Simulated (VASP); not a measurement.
# SnSe2 (P1) in VASP: notebook, part 2 of 2

VASP 6.6.1.

## (3) Single point, r2SCAN

File POSCAR:

```
SnSe2
1.0
    1.8950116506      1.0940854866      6.0269119705
   -1.8950116506      1.0940854866      6.0269119705
    0.0000000000     -2.1881709732      6.0269119705
Sn Se
1 2
Direct
   -0.0131762023      0.0356757401     -0.0258035515
    0.5107852764      0.3283885086      0.4472780559
    0.1755728025      0.2845346655      0.2580611433
```

File INCAR.step1:

```
ALGO     = Normal         # electronic algorithm
EDIFF    = 1E-4           # SCF threshold, eV
ENCUT    = 520            # plane-wave cutoff, eV
GGA      = PE             # functional
ISMEAR   = -1             # smearing method
LASPH    = T              # aspherical terms in the spheres
LCHARG   = F              # write CHGCAR
LREAL    = F              # projectors in reciprocal space
LWAVE    = T              # write WAVECAR
NBANDS   = 20             # bands
NELM     = 100            # most SCF steps
PREC     = Accurate       # precision mode
SIGMA    = 0.086          # smearing width, eV
```

File INCAR.step2:

```
ALGO     = Normal         # electronic algorithm
EDIFF    = 1E-6           # SCF threshold, eV
ENCUT    = 520            # plane-wave cutoff, eV
ISIF     = 2              # what is computed and relaxed
ISMEAR   = -1             # smearing method
ISTART   = 1            
LASPH    = T              # aspherical terms in the spheres
LCHARG   = F              # write CHGCAR
LMIXTAU  = T            
LREAL    = F              # projectors in reciprocal space
LWAVE    = F              # write WAVECAR
METAGGA  = R2SCAN         # meta-GGA
NBANDS   = 20             # bands
NELM     = 100            # most SCF steps
PREC     = Accurate       # precision mode
SIGMA    = 0.086          # smearing width, eV
```

File KPOINTS:

```
k-points
0
Gamma
  4 4 4
```

Potentials or basis: VASP PAW PBE potentials, release 64 (Sn_d, Se).

Started as:

```
$ cat potpaw_PBE.64/Sn_d/POTCAR potpaw_PBE.64/Se/POTCAR > POTCAR
$ cp INCAR.step1 INCAR
$ mpirun -np 1 vasp_std > vasp.out
$ cp INCAR.step2 INCAR
$ mpirun -np 1 vasp_std > vasp.out
```

OUTCAR:

```text
EDIFF = 1E-6
   ENCUT = 520
   ISIF = 2
   ISMEAR = -1
   ISTART = 1
   LASPH = T
   LREAL = F
   METAGGA = R2SCAN
   NELM = 100
   PREC = Accurate

 ion  position               nearest neighbor table
   1  0.987  0.036  0.974-   2 2.59   3 2.65   2 2.73   3 2.74   3 2.90   2 3.17
   2  0.511  0.328  0.447-   1 2.59   1 2.73   1 3.17
   3  0.176  0.285  0.258-   1 2.65   1 2.74   1 2.90

  LATTYP: Found a trigonal (rhomboedric) cell.
 ALAT       =     6.4118452966
 COS(alpha) =     0.8253020962

  Lattice vectors:

 A1 = (   1.8950116506,   1.0940854866,   6.0269119705)
 A2 = (  -1.8950116506,   1.0940854866,   6.0269119705)
 A3 = (   0.0000000000,  -2.1881709732,   6.0269119705)

Analysis of symmetry for initial positions (statically):
=====================================================================
 Subroutine PRICEL returns:
 Original cell was already a primitive cell.

 Routine SETGRP: Setting up the symmetry group for a
 trigonal (rhombohedral) supercell.

 Subroutine GETGRP returns: Found  1 space group operations
 (whereof  1 operations were pure point group operations)
 out of a pool of 12 trial point group operations.

The static configuration has the point symmetry C_1 .

Analysis of symmetry for dynamics (positions and initial velocities):
=====================================================================
 Subroutine PRICEL returns:
 Original cell was already a primitive cell.

 Routine SETGRP: Setting up the symmetry group for a
 trigonal (rhombohedral) supercell.

 Subroutine GETGRP returns: Found  1 space group operations
 (whereof  1 operations were pure point group operations)
 out of a pool of 12 trial point group operations.

The dynamic configuration has the point symmetry C_1 .

 Subroutine INISYM returns: Found  1 space group operations
 (whereof  1 operations are pure point group operations),
 and found     1 'primitive' translations

----------------------------------------------------------------------------------------

                                     Primitive cell

  volume of cell :      74.9738

  direct lattice vectors                    reciprocal lattice vectors
     1.895011651  1.094085487  6.026911970     0.263850621  0.152334227  0.055307483
    -1.895011651  1.094085487  6.026911970    -0.263850621  0.152334227  0.055307483
     0.000000000 -2.188170973  6.026911970     0.000000000 -0.304668454  0.055307483

  length of vectors
     6.411845297  6.411845297  6.411845297     0.309647839  0.309647839  0.309647839

  position of ions in fractional coordinates (direct lattice)
     0.986823798  0.035675740  0.974196449
     0.510785276  0.328388509  0.447278056
     0.175572802  0.284534665  0.258061143

  ion indices of the primitive-cell ions
   primitive index   ion index
                 1           1
                 2           2
                 3           3

----------------------------------------------------------------------------------------

 KPOINTS: k-points

Automatic generation of k-mesh.
 Grid dimensions read from file:
 generate k-points for:    4    4    4

 Generating k-lattice:

  Cartesian coordinates                     Fractional coordinates (reciprocal lattice)
     0.065962655  0.038083557  0.013826871     0.250000000  0.000000000  0.000000000
    -0.065962655  0.038083557  0.013826871     0.000000000  0.250000000  0.000000000
     0.000000000 -0.076167113  0.013826871     0.000000000  0.000000000  0.250000000

  Length of vectors
     0.077411960  0.077411960  0.077411960

  Shift w.r.t. Gamma in fractional coordinates (k-lattice)
     0.000000000  0.000000000  0.000000000

 Subroutine IBZKPT returns following result:
 ===========================================

 Found     36 irreducible k-points:

 Following reciprocal coordinates:
            Coordinates               Weight
  0.000000  0.000000  0.000000      1.000000
  0.250000  0.000000  0.000000      2.000000
  0.000000  0.250000  0.000000      2.000000
  0.000000  0.000000  0.250000      2.000000
  0.500000  0.000000  0.000000      1.000000
  0.000000  0.500000  0.000000      1.000000
[... 16 lines left out ...]
  0.250000  0.250000  0.250000      2.000000
  0.500000  0.250000  0.250000      2.000000
 [... further k-points ...]
   k-points           NKPTS =     36   k-points in BZ     NKDIM =     36   number of bands    NBANDS=     20
   number of dos      NEDOS =    301   number of ions     NIONS =      3
   total plane-waves  NPLWV = 110592
   dimension x,y,z NGX =    48 NGY =   48 NGZ =   48
   dimension x,y,z NGXF=    96 NGYF=   96 NGZF=   96
   ions per type =               1   2
   NGX,Y,Z   is equivalent  to a cutoff of  12.45, 12.45, 12.45 a.u.
   NGXF,Y,Z  is equivalent  to a cutoff of  24.89, 24.89, 24.89 a.u.
 SYSTEM =  unknown system
   PREC   = accura    normal or accurate (medium, high low for compatibility)
   ISTART =      1    job   : 0-new  1-cont  2-samecut
   ICHARG =      0    charge: 1-file 2-atom 10-const
   ISPIN  =      1    spin polarized calculation?
   LNONCOLLINEAR =      F non collinear calculations
   LSORBIT =      F    spin-orbit coupling
   LASPH  =      T    aspherical Exc in radial PAW
   ENCUT  =  520.0 eV  38.22 Ry    6.18 a.u.  11.92 11.92 11.92*2*pi/ulx,y,z
   NELM   =    100;   NELMIN=  2; NELMDL=  0     # of ELM steps
   EDIFF  = 0.1E-05   stopping-criterion for ELM
   LREAL  =      F    real-space projection
   EDIFFG = 0.1E-04   stopping-criterion for IOM
   NSW    =      0    number of steps for IOM
   IBRION =     -1    ionic relax: 0-MD 1-quasi-New 2-CG
   NFREE  =      0    steps in history (QN), initial steepest desc. (CG)
   ISIF   =      2    stress and relaxation
   ISYM   =      2    0-nonsym 1-usesym 2-fastsym
   POTIM  = 0.5000    time-step for ionic-motion
   TEBEG  =    0.0;   TEEND  =   0.0 temperature during run
   PSTRESS=    0.0 pullay stress
   NELECT =      26.0000    total number of electrons
   NUPDOWN=      -1.0000    fix difference up-down
   EMIN   =  10.00;   EMAX   =-10.00  energy-range for DOS
   EFERMI =   0.00;   METHOD = LEGACY
   ISMEAR =    -1;   SIGMA  =   0.09  broadening in eV -4-tet -1-fermi 0-gaus
   EFERMI_NEDOS =   21; number of points for ismear=-14 and -15
   IALGO  =     38    algorithm
   IMIX   =      4    mixing-type and parameters
     AMIX     =   0.40;   BMIX     =  1.00
     AMIX_MAG =   1.60;   BMIX_MAG =  1.00
  volume/ion in A,a.u.               =      24.99       168.65
  Fermi-wavevector in a.u.,A,eV,Ry     =   1.150172  2.173510 17.999094  1.322896
  Thomas-Fermi vector in A             =   2.286838
   LORBIT       =      0    0 simple, 1 ext, 2 COOP (PROOUT), +10 PAW based schemes
   METAGGA = R2SCAN    functional components
   LHFCALC =     F    Hartree Fock is set to
   AEXX    =    0.0000 exact exchange contribution
   IVDW    =     0    specifies the selected vdW correction
   LEPSILON=     F    determine dielectric tensor
   LRPA    =     F    only Hartree local field effects (RPA)
 non-spin polarized calculation
  energy-cutoff  :      520.00
  volume of cell :       74.97
 maximum number of plane-waves:      2030
   NGX = 23   NGY = 23   NGZ = 23

 number of electron      25.9999999 magnetization

 Free energy of the ion-electron system (eV)
  ---------------------------------------------------
  ext. energy  EPLUGINS =         0.00000000
  ---------------------------------------------------
  free energy    TOTEN  =       -53.63935034 eV

  energy without entropy =      -53.60863336  energy(sigma->0) =      -53.62399185

 E-fermi :   5.1818     XC(G=0): -10.2806

 val. band max:        5.1534927650   @ k =  -0.0000  -0.2500   0.2500
 cond. band min:       5.2100761415   @ k =   0.0000   0.0000   0.0000
 fundamental gap:      0.0565833765
 Fermi energy:         5.1817968456

 k-point     1 :       0.0000    0.0000    0.0000
  band No.  band energies     occupation
      1     -17.6756      2.00000
      2     -17.6594      2.00000
      3     -17.6096      2.00000
      4     -17.5910      2.00000
      5     -17.5753      2.00000
      6     -10.0804      2.00000
[... 12 lines left out ...]
     19      13.3238      0.00000
     20      13.6831      0.00000
[... 507 lines left out ...]
 k-point    24 :       0.5000    0.2500    0.2500
  band No.  band energies     occupation
      1     -17.6737      2.00000
      2     -17.6482      2.00000
      3     -17.6248      2.00000
      4     -17.6045      2.00000
      5     -17.5569      2.00000
      6      -9.1917      2.00000
[... 12 lines left out ...]
     19      13.3870      0.00000
     20      14.5339      0.00000

 [... further k-points ...]

------------------------ aborting loop because EDIFF is reached ----------------------------------------

  FORCE on cell =-STRESS in cart. coord.  units (eV):
  Direction    XX          YY          ZZ          XY          YZ          ZX
  --------------------------------------------------------------------------------------
  -------------------------------------------------------------------------------------
  Total        1.6990022      1.6661759      1.1055759      0.4092972     -0.9169654      1.2239167
  in kB       36.3074107     35.6059176     23.6259849      8.7466176    -19.5954066     26.1549089
  external PRESSURE =      31.8464378 kB  Pullay stress =       0.0000000 kB

 VOLUME and BASIS-vectors are now :
 -----------------------------------------------------------------------------
  energy-cutoff  :      520.00
  volume of cell :       74.97
      direct lattice vectors                 reciprocal lattice vectors
     1.895011651  1.094085487  6.026911970     0.263850621  0.152334227  0.055307483
    -1.895011651  1.094085487  6.026911970    -0.263850621  0.152334227  0.055307483
     0.000000000 -2.188170973  6.026911970     0.000000000 -0.304668454  0.055307483

 POSITION                                       TOTAL-FORCE (eV/Angst)
 -----------------------------------------------------------------------------------
      1.80244     -1.01301     12.03391         0.406521     -0.228385     -0.087748
      0.34564     -0.06059      7.75333        -0.093780     -0.418804     -0.170710
     -0.20648     -0.06129      4.32834        -0.312741      0.647189      0.258457
 -----------------------------------------------------------------------------------
    total drift:                                0.000063      0.000045      0.001466

  FREE ENERGIE OF THE ION-ELECTRON SYSTEM (eV)
  ---------------------------------------------------
  free  energy   TOTEN  =       -53.6393503422 eV

  energy  without entropy=      -53.6086333626  energy(sigma->0) =      -53.62399185
```

Run time: 13 min. Hardware: 1 thread of Intel Xeon 8259CL, shared host; peak memory 0.37 GiB.

Results:

```
Free energy            : -53.6394 eV
Pressure               : 3.2 GPa
Largest force          : 0.764 eV/Å
Band gap on the k mesh : zero (bands 13 and 14 overlap by 0.15 eV)
```

Forces in eV/Å, atoms in the order of the input:
```
Sn   0.407 -0.228 -0.088
Se  -0.094 -0.419 -0.171
Se  -0.313  0.647  0.258
```

Stress tensor (GPa, compression positive):
```
 3.63  0.87  2.62
 0.87  3.56 -1.96
 2.62 -1.96  2.36
```

Levels at points of the mesh, in eV from the Fermi level:
```tsv
k point	band 10	band 11	band 12	band 13	band 14	band 15	band 16	band 17
(0.00, 0.00, 0.00)	-1.47	-1.27	-0.79	-0.33	0.03	3.57	4.02	4.86
(0.50, 0.00, 0.00)	-4.28	-2.99	-2.49	-1.69	0.77	2.61	3.65	6.00
(0.00, 0.50, 0.00)	-3.82	-2.91	-2.04	-0.88	-0.12	1.38	3.64	5.91
(0.00, 0.00, 0.50)	-4.39	-2.79	-1.79	-1.32	0.70	2.23	3.08	6.75
(0.50, 0.50, 0.00)	-3.88	-2.91	-2.29	-1.21	0.81	2.86	3.72	4.89
(0.50, 0.00, 0.50)	-4.12	-3.36	-2.70	-1.09	0.89	2.82	3.33	4.41
(0.00, 0.50, 0.50)	-3.74	-3.12	-1.37	-0.88	0.17	2.04	4.16	4.39
(0.50, 0.50, 0.50)	-2.09	-1.37	-0.53	-0.47	1.68	3.37	3.92	4.35
```

Caveat: the k points lie up to 0.49 Å⁻¹ apart; the atoms stand as in a frame of molecular dynamics; semilocal functionals underestimate gaps, and a narrow one can read as zero; the PAW data sets were made with another functional, which shifts forces and pressure a little; spin-orbit coupling is left out, which moves the levels of the heavy elements.

The gap in the log of VASP goes by the Fermi energy; the results here count the filled bands.